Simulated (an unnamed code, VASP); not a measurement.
## One calculation of Ge4N, two programs

INCAR

```
SYSTEM = Ge4N
PREC = Accurate
ENCUT = 1330
EDIFF = 1E-7
ISMEAR = 0
SIGMA = 0.1
LREAL = .False.
LASPH = .True.
NELM = 120
ALGO = Normal
ISIF = 3
LWAVE = .False.
LCHARG = .False.
GGA = PE
IBRION = 2
NSW = 90
EDIFFG = -0.04
GGA_COMPAT = .False.
NELMIN = 4
```

Contents of KPOINTS:

```
Automatic mesh
0
Gamma
  4 4 4
  0 0 0
```

File POSCAR:

```
Ge4N
1.0
    4.3466120900      0.0000000000      0.0000000000
    0.0000000000      4.3466120900      0.0000000000
    0.0000000000      0.0000000000      4.7081998400
Ge N
4 1
Direct
    0.5000000000      0.0000000000      0.6420449200
    0.0000000000      0.5000000000      0.6420449200
    0.5000000000      0.0000000000      0.2585513200
    0.0000000000      0.5000000000      0.2585513200
    0.5000000000      0.5000000000      0.0830976900
```

Input for the unnamed code:

```yaml
crystal:
  lattice:
    - [4.34661209, 0.0, 0.0]
    - [0.0, 4.34661209, 0.0]
    - [0.0, 0.0, 4.70819984]
  atoms:
    - { symbol: Ge, position: [0.5, 0.0, 0.64204492] }
    - { symbol: Ge, position: [0.0, 0.5, 0.64204492] }
    - { symbol: Ge, position: [0.5, 0.0, 0.25855132] }
    - { symbol: Ge, position: [0.0, 0.5, 0.25855132] }
    - { symbol: "N", position: [0.5, 0.5, 0.08309769] }
basis:
  ecutwfc: 420
kpoints:
  mp_grid: { grid: [4, 4, 4] }
hamiltonian:
  xc: pbe
scf:
  occupations: { method: gaussian, width: 0.1 }
  lower_state_search: "off"
output:
  forces: true
  stress: true
  eigenvalues: true
relax:
  adjacent_minimum: "off"
  f_tol: 0.04
  max_steps: 70
  cell: { stress_tol: 0.4 }
```

Alike in both runs: task relaxation of cell and atoms; functional PBE; k mesh 4 × 4 × 4; occupations gaussian, width 0.1 eV; no spin polarisation.

|  | VASP | unnamed code |
| --- | --- | --- |
| version | VASP 6.6.1 | unnamed code |
| potentials or method | VASP PAW PBE potentials, release 64 (Ge_d, N_h) | scalar-relativistic, plane waves, PAW |
| plane-wave cutoff (eV) | 1330 | 420 |
| valence electrons in the cell | 61 | 61 |

|  | VASP | unnamed code | unnamed code less VASP |
| --- | --- | --- | --- |
| gap on the k mesh at the Fermi level, each at its own relaxed structure (eV) | none | none | - |
| relaxed volume (Å³/atom) | 19.65 | 17.90 | -1.751 |
| relaxed length of the cell vector where the two differ most in proportion (Å) | 6.679 | 5.331 | -1.3479 |

A gap of «none» marks a metal or a gap that the smearing closes. One of these differences is far larger than is usual between the two programs; its cause wasn't traced.

The k mesh is coarse, so the values compare programs but aren't converged.

Cost of the runs:

- unnamed code: 84 s of wall time on 1 thread of an Arm Neoverse N1, started by `dft run input.yaml --threads 1 --pin off --max-ram 2560MiB --backend cpu --events-out ev --progress --plain --runs-dir out`.

Each time is that of a single run on a shared host, so it is rough. The unnamed code's time covers its whole relaxation, of 9 steps. The unnamed code was a development build.
